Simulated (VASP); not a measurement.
# Mo (Im-3m) in VASP: single point with PBE

Aim: the single point of Mo with PBE.

All numbers are computed with VASP 6.6.1; they aren't measurements. Logs are shortened: lines on timing, memory, paths and dates and some standing lists are left out, and cuts for length are marked.

## (1) The cell of the first run

The structure is cubic, space group Im-3m (No. 229). Conventional cell: a = 3.060 Å, b = 3.060 Å, c = 3.060 Å, α = 90.00°, β = 90.00°, γ = 90.00°. Mo (site symmetry m-3m) has 14 Mo at 2.65 to 3.06 Å within 3.5 Å.

## (2) Single point, PBE (14.33 Å³/atom)

Input file INCAR:

```
  PREC = Accurate
  ENCUT = 500
  EDIFF = 1E-6
  ISMEAR = -1
  SIGMA = 0.05
  LREAL = F
  LASPH = T
  NELM = 120
  ALGO = Normal
  ISIF = 2
  LWAVE = F
  LCHARG = F
  GGA = PE
  NBANDS = 13
  GGA_COMPAT = F
```

Input file KPOINTS:

```
regular mesh
0
Gamma
  18 18 18
```

Input file POSCAR:

```
Mo
1.0
   -1.5302490222      1.5302490222      1.5302490222
    1.5302490222     -1.5302490222      1.5302490222
    1.5302490222      1.5302490222     -1.5302490222
Mo
1
Direct
    0.0000000000      0.0000000000      0.0000000000
```

Potentials or basis: VASP PAW PBE potentials, release 64 (Mo_sv).

The run is started by

```
$ cat potpaw_PBE.64/Mo_sv/POTCAR > POTCAR
$ mpirun -np 1 vasp_std > vasp.out
```

OUTCAR:

```text
PREC = Accurate
   ENCUT = 500
   EDIFF = 1E-6
   ISMEAR = -1
   LREAL = F
   LASPH = T
   NELM = 120
   ISIF = 2
   GGA = PE

 ion  position               nearest neighbor table
   1  0.000  0.000  0.000-

  LATTYP: Found a body centered cubic cell.
 ALAT       =     3.0604980444

  Lattice vectors:

 A1 = (  -1.5302490222,   1.5302490222,   1.5302490222)
 A2 = (   1.5302490222,  -1.5302490222,   1.5302490222)
 A3 = (   1.5302490222,   1.5302490222,  -1.5302490222)

Analysis of symmetry for initial positions (statically):
=====================================================================
 Subroutine PRICEL returns:
 Original cell was already a primitive cell.

 Routine SETGRP: Setting up the symmetry group for a
 body centered cubic supercell.

 Subroutine GETGRP returns: Found 48 space group operations
 (whereof 48 operations were pure point group operations)
 out of a pool of 48 trial point group operations.

The static configuration has the point symmetry O_h .

Analysis of symmetry for dynamics (positions and initial velocities):
=====================================================================
 Subroutine PRICEL returns:
 Original cell was already a primitive cell.

 Routine SETGRP: Setting up the symmetry group for a
 body centered cubic supercell.

 Subroutine GETGRP returns: Found 48 space group operations
 (whereof 48 operations were pure point group operations)
 out of a pool of 48 trial point group operations.

The dynamic configuration has the point symmetry O_h .

 Subroutine INISYM returns: Found 48 space group operations
 (whereof 48 operations are pure point group operations),
 and found     1 'primitive' translations

----------------------------------------------------------------------------------------

                                     Primitive cell

  volume of cell :      14.3333

  direct lattice vectors                    reciprocal lattice vectors
    -1.530249022  1.530249022  1.530249022     0.000000000  0.326744205  0.326744205
     1.530249022 -1.530249022  1.530249022     0.326744205  0.000000000  0.326744205
     1.530249022  1.530249022 -1.530249022     0.326744205  0.326744205  0.000000000

  length of vectors
     2.650469055  2.650469055  2.650469055     0.462086086  0.462086086  0.462086086

  position of ions in fractional coordinates (direct lattice)
     0.000000000  0.000000000  0.000000000

  ion indices of the primitive-cell ions
   primitive index   ion index
                 1           1

----------------------------------------------------------------------------------------

 KPOINTS: regular mesh

Automatic generation of k-mesh.
 Grid dimensions read from file:
 generate k-points for:   18   18   18

 Generating k-lattice:

  Cartesian coordinates                     Fractional coordinates (reciprocal lattice)
     0.000000000  0.018152456  0.018152456     0.055555556  0.000000000  0.000000000
     0.018152456  0.000000000  0.018152456     0.000000000  0.055555556  0.000000000
     0.018152456  0.018152456  0.000000000     0.000000000  0.000000000  0.055555556

  Length of vectors
     0.025671449  0.025671449  0.025671449

  Shift w.r.t. Gamma in fractional coordinates (k-lattice)
     0.000000000  0.000000000  0.000000000

 Subroutine IBZKPT returns following result:
 ===========================================

 Found    195 irreducible k-points:

 Following reciprocal coordinates:
            Coordinates               Weight
  0.000000  0.000000  0.000000      1.000000
  0.055556  0.000000  0.000000     12.000000
  0.111111  0.000000  0.000000     12.000000
  0.166667  0.000000  0.000000     12.000000
  0.222222  0.000000  0.000000     12.000000
  0.277778  0.000000  0.000000     12.000000
[... 16 lines left out ...]
  0.333333  0.111111  0.000000     48.000000
  0.388889  0.111111  0.000000     48.000000
 [... further k-points ...]
   k-points           NKPTS =    195   k-points in BZ     NKDIM =    195   number of bands    NBANDS=     13
   number of dos      NEDOS =    301   number of ions     NIONS =      1
   total plane-waves  NPLWV =   8000
   dimension x,y,z NGX =    20 NGY =   20 NGZ =   20
   dimension x,y,z NGXF=    40 NGYF=   40 NGZF=   40
   ions per type =               1
   NGX,Y,Z   is equivalent  to a cutoff of  12.54, 12.54, 12.54 a.u.
   NGXF,Y,Z  is equivalent  to a cutoff of  25.09, 25.09, 25.09 a.u.
 SYSTEM =  unknown system
   PREC   = accura    normal or accurate (medium, high low for compatibility)
   ISTART =      0    job   : 0-new  1-cont  2-samecut
   ICHARG =      2    charge: 1-file 2-atom 10-const
   ISPIN  =      1    spin polarized calculation?
   LNONCOLLINEAR =      F non collinear calculations
   LSORBIT =      F    spin-orbit coupling
   LASPH  =      T    aspherical Exc in radial PAW
   ENCUT  =  500.0 eV  36.75 Ry    6.06 a.u.   4.83  4.83  4.83*2*pi/ulx,y,z
   NELM   =    120;   NELMIN=  2; NELMDL= -5     # of ELM steps
   EDIFF  = 0.1E-05   stopping-criterion for ELM
   LREAL  =      F    real-space projection
   EDIFFG = 0.1E-04   stopping-criterion for IOM
   NSW    =      0    number of steps for IOM
   IBRION =     -1    ionic relax: 0-MD 1-quasi-New 2-CG
   NFREE  =      0    steps in history (QN), initial steepest desc. (CG)
   ISIF   =      2    stress and relaxation
   ISYM   =      2    0-nonsym 1-usesym 2-fastsym
   POTIM  = 0.5000    time-step for ionic-motion
   TEBEG  =    0.0;   TEEND  =   0.0 temperature during run
   PSTRESS=    0.0 pullay stress
   NELECT =      14.0000    total number of electrons
   NUPDOWN=      -1.0000    fix difference up-down
   EMIN   =  10.00;   EMAX   =-10.00  energy-range for DOS
   EFERMI =   0.00;   METHOD = LEGACY
   ISMEAR =    -1;   SIGMA  =   0.05  broadening in eV -4-tet -1-fermi 0-gaus
   EFERMI_NEDOS =   21; number of points for ismear=-14 and -15
   IALGO  =     38    algorithm
   IMIX   =      4    mixing-type and parameters
     AMIX     =   0.40;   BMIX     =  1.00
     AMIX_MAG =   1.60;   BMIX_MAG =  1.00
  volume/ion in A,a.u.               =      14.33        96.73
  Fermi-wavevector in a.u.,A,eV,Ry     =   1.624309  3.069500 35.897349  2.638381
  Thomas-Fermi vector in A             =   2.717617
   LORBIT       =      0    0 simple, 1 ext, 2 COOP (PROOUT), +10 PAW based schemes
   GGA     = PE    functional components
   LHFCALC =     F    Hartree Fock is set to
   AEXX    =    0.0000 exact exchange contribution
   IVDW    =     0    specifies the selected vdW correction
   LEPSILON=     F    determine dielectric tensor
   LRPA    =     F    only Hartree local field effects (RPA)
 non-spin polarized calculation
  energy-cutoff  :      500.00
  volume of cell :       14.33
 maximum number of plane-waves:       376
   NGX =  9   NGY =  9   NGZ =  9

 number of electron      14.0000000 magnetization

 Free energy of the ion-electron system (eV)
  ---------------------------------------------------
  ext. energy  EPLUGINS =         0.00000000
  ---------------------------------------------------
  free energy    TOTEN  =       -10.80114795 eV

  energy without entropy =      -10.79723388  energy(sigma->0) =      -10.79919091

 E-fermi :  14.0767     XC(G=0): -13.8872

 val. band max:       14.0528851720   @ k =  -0.3889   0.4444   0.2778
 cond. band min:      14.1164067827   @ k =  -0.3333   0.3889   0.2778
 fundamental gap:      0.0635216107
 Fermi energy:        14.0766780010

 k-point     1 :       0.0000    0.0000    0.0000
  band No.  band energies     occupation
      1     -47.2752      2.00000
      2     -20.3097      2.00000
      3     -20.3097      2.00000
      4     -20.3097      2.00000
      5       6.5444      2.00000
      6      12.4951      2.00000
      7      12.4951      2.00000
      8      12.4951      2.00000
      9      15.8560      0.00000
     10      15.8560      0.00000
     11      28.9866      0.00000
     12      28.9866      0.00000
     13      28.9866      0.00000

 k-point     2 :       0.0556    0.0000    0.0000
  band No.  band energies     occupation
      1     -47.2643      2.00000
      2     -20.3697      2.00000
      3     -20.3278      2.00000
      4     -20.3102      2.00000
      5       6.6961      2.00000
      6      12.4060      2.00000
      7      12.4806      2.00000
      8      12.6394      2.00000
      9      15.7176      0.00000
     10      15.8569      0.00000
     11      29.1090      0.00000
     12      29.2430      0.00000
     13      29.3228      0.00000

 k-point     3 :       0.1111    0.0000    0.0000
  band No.  band energies     occupation
      1     -47.2326      2.00000
      2     -20.5405      2.00000
      3     -20.3798      2.00000
      4     -20.3119      2.00000
      5       7.1253      2.00000
      6      12.1591      2.00000
      7      12.4181      2.00000
      8      13.0662      2.00000
      9      15.4184      0.00000
     10      15.8664      0.00000
     11      29.4122      0.00000
     12      29.9896      0.00000
     13      30.1760      0.00000

 k-point     4 :       0.1667    0.0000    0.0000
  band No.  band energies     occupation
      1     -47.1838      2.00000
      2     -20.7968      2.00000
      3     -20.4585      2.00000
      4     -20.3145      2.00000
      5       7.7417      2.00000
      6      11.8062      2.00000
      7      12.2965      2.00000
      8      13.7574      1.99663
      9      15.1955      0.00000
     10      15.9010      0.00000
     11      29.6735      0.00000
     12      31.1050      0.00000
     13      31.1682      0.00000

 k-point     5 :       0.2222    0.0000    0.0000
  band No.  band energies     occupation
      1     -47.1234      2.00000
      2     -21.1031      2.00000
      3     -20.5537      2.00000
      4     -20.3177      2.00000
      5       8.3510      2.00000
      6      11.4079      2.00000
      7      12.2567      2.00000
      8      14.6809      0.00001
      9      15.1925      0.00000
     10      15.9776      0.00000
     11      29.5223      0.00000
     12      31.4435      0.00000
     13      32.7050      0.00000
[... 257 lines left out ...]
 k-point    22 :       0.2778    0.1111   -0.0000
  band No.  band energies     occupation
      1     -46.9803      2.00000
      2     -21.7060      2.00000
      3     -20.7880      2.00000
      4     -20.4009      2.00000
      5       9.0329      2.00000
      6      10.7570      2.00000
      7      12.6754      2.00000
      8      15.3231      0.00000
      9      16.5995      0.00000
     10      17.8836      0.00000
     11      28.2588      0.00000
     12      29.7245      0.00000
     13      34.6022      0.00000

 k-point    23 :       0.3333    0.1111    0.0000
  band No.  band energies     occupation
      1     -46.9325      2.00000
      2     -21.9024      2.00000
      3     -20.8797      2.00000
      4     -20.4059      2.00000
      5       8.8214      2.00000
      6      10.5286      2.00000
      7      13.5197      1.99997
      8      15.6478      0.00000
      9      16.8063      0.00000
     10      19.1382      0.00000
     11      27.4168      0.00000
     12      28.4474      0.00000
     13      33.2618      0.00000

 k-point    24 :       0.3889    0.1111    0.0000
  band No.  band energies     occupation
      1     -46.9010      2.00000
      2     -22.0289      2.00000
      3     -20.9394      2.00000
      4     -20.4089      2.00000
      5       8.6406      2.00000
      6      10.3886      2.00000
      7      14.1993      0.15848
      8      15.7890      0.00000
      9      17.1106      0.00000
     10      20.1169      0.00000
     11      26.8198      0.00000
     12      27.4092      0.00000
     13      32.2561      0.00000

 [... further k-points ...]

------------------------ aborting loop because EDIFF is reached ----------------------------------------

  FORCE on cell =-STRESS in cart. coord.  units (eV):
  Direction    XX          YY          ZZ          XY          YZ          ZX
  --------------------------------------------------------------------------------------
  -------------------------------------------------------------------------------------
  Total        2.8328774      2.8328774      2.8328774     -0.0000000      0.0000000     -0.0000000
  in kB      316.6591454    316.6591454    316.6591454     -0.0000000      0.0000000     -0.0000000
  external PRESSURE =     316.6591454 kB  Pullay stress =       0.0000000 kB

 VOLUME and BASIS-vectors are now :
 -----------------------------------------------------------------------------
  energy-cutoff  :      500.00
  volume of cell :       14.33
      direct lattice vectors                 reciprocal lattice vectors
    -1.530249022  1.530249022  1.530249022     0.000000000  0.326744205  0.326744205
     1.530249022 -1.530249022  1.530249022     0.326744205  0.000000000  0.326744205
     1.530249022  1.530249022 -1.530249022     0.326744205  0.326744205  0.000000000

 POSITION                                       TOTAL-FORCE (eV/Angst)
 -----------------------------------------------------------------------------------
      0.00000      0.00000      0.00000         0.000000      0.000000      0.000000
 -----------------------------------------------------------------------------------
    total drift:                                0.000000     -0.000000      0.000000

  FREE ENERGIE OF THE ION-ELECTRON SYSTEM (eV)
  ---------------------------------------------------
  free  energy   TOTEN  =       -10.8011479464 eV

  energy  without entropy=      -10.7972338825  energy(sigma->0) =      -10.79919091
```

Run time: 27 s. Hardware: 1 thread of Intel Xeon 8481C, shared host; peak memory 0.15 GiB.

What came out:

```yaml
Free_energy: -10.8011 eV
Pressure: 31.7 GPa
Band_gap_on_the_k_mesh: zero (bands 7 and 8 overlap by 6.04 eV)
```

Levels at points of the mesh, in eV from the Fermi level:
```csv
k point,band 4,band 5,band 6,band 7,band 8,band 9,band 10,band 11
"(0.00, 0.00, 0.00)",-34.39,-7.53,-1.58,-1.58,-1.58,1.78,1.78,14.91
"(0.50, 0.00, 0.00)",-34.41,-5.91,-3.88,1.87,1.97,2.57,5.35,12.09
"(0.50, 0.50, 0.50)",-35.63,-6.18,-6.18,4.46,4.46,4.46,9.74,9.74
```

Caveat: the cell stands under pressure.

The gap in the log of VASP goes by the Fermi energy; the results here count the filled bands.